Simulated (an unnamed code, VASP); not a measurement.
# One calculation of WSe2, two programs

File POSCAR:

```
WSe2
1.0
    3.3807107103      0.0000000000      0.0000000000
   -1.6903553552      2.8703738804      0.0000000000
    0.0000000000      0.0000000000     31.2377754424
W Se
1 2
Direct
    0.3325257324      0.6650514648      0.2881127056
    0.6670704671      0.3341409343      0.3409099969
    0.6670704671      0.3341409343      0.2353154143
```

Contents of INCAR.step1:

```
PREC = Accurate ; ENCUT = 440
ISMEAR = 0 ; SIGMA = 0.01
LREAL = F ; LASPH = T
NELM = 120 ; LDIPOL = T
IDIPOL = 3 ; DIPOL = 0.5 0.5 0.288
NBANDS = 20 ; GGA = PE
ALGO = Normal ; EDIFF = 1E-5
LWAVE = T ; LCHARG = F
GGA_COMPAT = F ; NELMDL = -8
```

The input INCAR.step2:

```
PREC = Accurate ; ENCUT = 440
EDIFF = 1E-6 ; ISMEAR = 0
SIGMA = 0.01 ; LREAL = F
LASPH = T ; NELM = 120
ALGO = Normal ; ISIF = 2
LWAVE = F ; LCHARG = F
LDIPOL = T ; IDIPOL = 3
DIPOL = 0.5 0.5 0.288 ; METAGGA = R2SCAN
LMIXTAU = T ; NBANDS = 20
ISTART = 1 ; GGA_COMPAT = F
```

KPOINTS

```
Automatic mesh
0
Gamma
  12 12 1
```

Input for the unnamed code:

```yaml
crystal:
  lattice:
    - [3.3807107103, 0.0, 0.0]
    - [-1.6903553552, 2.8703738804, 0.0]
    - [0.0, 0.0, 31.2377754424]
  atoms:
    - { symbol: W, position: [0.3325257324, 0.6650514648, 0.2881127056] }
    - { symbol: Se, position: [0.6670704671, 0.3341409343, 0.3409099969] }
    - { symbol: Se, position: [0.6670704671, 0.3341409343, 0.2353154143] }
  periodic: [true, true, false]
kpoints:
  mp_grid: { grid: [12, 12, 1] }
  band_path:
    path:
      - [0.0, 0.0, 0.0]
      - [0.5, 0.0, 0.0]
      - [0.3333333333, 0.3333333333, 0.0]
      - [0.338542, 0.330729, 0.0]
      - [0.341146, 0.328125, 0.0]
    npoints: 1
hamiltonian:
  xc: r2scan
scf:
  occupations: { method: fixed }
  n_extra_bands: 4
output:
  forces: true
  stress: true
  eigenvalues: true
  write_density: true
  write_potential: true
  elf: true
  volumetric_format: npy
```

Change from the starting cell: uniaxial_x strain +2.0%.

Alike in both runs: task single point; functional r2SCAN; k mesh 12 × 12 × 1; no spin polarisation.

|  | VASP | unnamed code |
| --- | --- | --- |
| version | VASP 6.6.1 | unnamed code |
| potentials or method | VASP PAW PBE potentials, release 64 (W_sv, Se) | plane waves, PAW |
| plane-wave cutoff (eV) | 440 | 500 |
| occupations | gaussian, width 0.01 eV | fixed |
| valence electrons in the cell | 26 | 46 |

The unnamed code gave:

* gap on the k mesh at the Fermi level (eV): 1.52
* rms of the force components (eV/Å): 0.000

Q: Estimate VASP's values.

A: gap on the k mesh at the Fermi level (eV): 1.52; rms of the force components (eV/Å): 0.020.

VASP's potentials were made for PBE, not for r2SCAN. Atom by atom the forces differ by 0.020 eV/Å (rms over components). VASP's potentials hold 26 valence electrons a cell and the unnamed code's 46, so a difference there can come from the potentials and not from the codes. The unnamed code's warnings: xc potential rough in thin density.

Neither program's run includes spin-orbit coupling.

How long it took:

|  | unnamed code | VASP |
| --- | --- | --- |
| wall time | 32 s | not given |
| run on | 2 threads | 1 core |
| processor | AMD EPYC 7R13 (Zen 3) | virtual AMD Turin |
| launch command | `dft run input.yaml --threads 2 --pin off --max-ram 20275MiB --backend cpu --events-out ev --progress --plain --runs-dir out` | `mpirun -np 1 vasp_std > vasp.out` |

Each time is that of a single run on a host shared with other jobs, which can slow it. A run may also have computed things that aren't shown. The unnamed code was a development build.
